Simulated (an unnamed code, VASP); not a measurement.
## Te: VASP beside the unnamed code

File INCAR:

```
PREC = Accurate
ENCUT = 520
EDIFF = 1E-6
ISMEAR = 0
SIGMA = 0.1
LREAL = F
LASPH = T
NELM = 100
ALGO = Normal
ISIF = 2
LWAVE = F
LCHARG = F
GGA = PE
NBANDS = 20
```

Contents of KPOINTS:

```
regular mesh
0
Gamma
  6 14 10
```

The input POSCAR:

```
Te
1.0
    9.8073063732      0.0000000000      0.0000000000
    0.0000000000      3.2980224879      0.0000000000
    0.0000000000      0.0000000000      4.3021294496
Te
4
Direct
    0.7500000000      0.5000000000      0.5396627332
    0.2500000000      0.5000000000      0.4603372668
    0.0000000000      0.5000000000      0.0000000000
    0.5000000000      0.5000000000      0.0000000000
```

Input for the unnamed code:

```yaml
crystal:
  lattice:
    - [9.8073063732, 0.0, 0.0]
    - [0.0, 3.2980224879, 0.0]
    - [0.0, 0.0, 4.3021294496]
  atoms:
    - { symbol: Te, position: [0.75, 0.5, 0.5396627332] }
    - { symbol: Te, position: [0.25, 0.5, 0.4603372668] }
    - { symbol: Te, position: [0.0, 0.5, 0.0] }
    - { symbol: Te, position: [0.5, 0.5, 0.0] }
basis:
  ecutwfc: 420
kpoints:
  mp_grid: { grid: [6, 14, 10] }
hamiltonian:
  xc: pbe
scf:
  occupations: { method: gaussian, width: 0.1 }
output:
  forces: true
  stress: true
  eigenvalues: true
```

Alike in both runs: task single point; functional PBE; k mesh 6 × 14 × 10; occupations gaussian, width 0.1 eV; no spin polarisation.

|  | VASP | unnamed code |
| --- | --- | --- |
| version | VASP 6.6.1 | unnamed code |
| potentials or method | VASP PAW PBE potentials, release 64 (Te) | scalar-relativistic, plane waves, PAW |
| plane-wave cutoff (eV) | 520 | 420 |
| valence electrons in the cell | 24 | 64 |

```csv
,VASP,unnamed code,unnamed code less VASP
gap on the k mesh at the Fermi level (eV),none,none,-
pressure (GPa),-2.7,-2.6,+0.04
"traceless stress, the component that is largest in VASP (GPa)",1.50,1.50,-0.001
rms of the force components (eV/Å),0.021,0.021,+0.0008
```

Atom by atom the forces differ by 0.001 eV/Å (rms over components). A gap of «none» marks a metal or a gap that the smearing closes. VASP's potentials hold 24 valence electrons a cell and the unnamed code's 64, so a difference there can come from the potentials and not from the codes.

Spin-orbit coupling is off throughout.

Time and hardware:

|  | VASP | unnamed code |
| --- | --- | --- |
| wall time | not given | 41 s |
| run on | 1 core | 1 thread |
| processor | Intel Xeon Platinum 8488C (Sapphire Rapids) | not recorded |
| launch command | `mpirun -np 1 vasp_std > vasp.out` | `dft run input.yaml --threads 1 --pin off --max-ram 1331MiB --backend cpu --events-out ev --progress --plain --runs-dir out` |

Each time is that of a single run on a host shared with other jobs, which can slow it. A run may also have computed things that aren't shown. The unnamed code was a development build. These times show the scale of the cost.
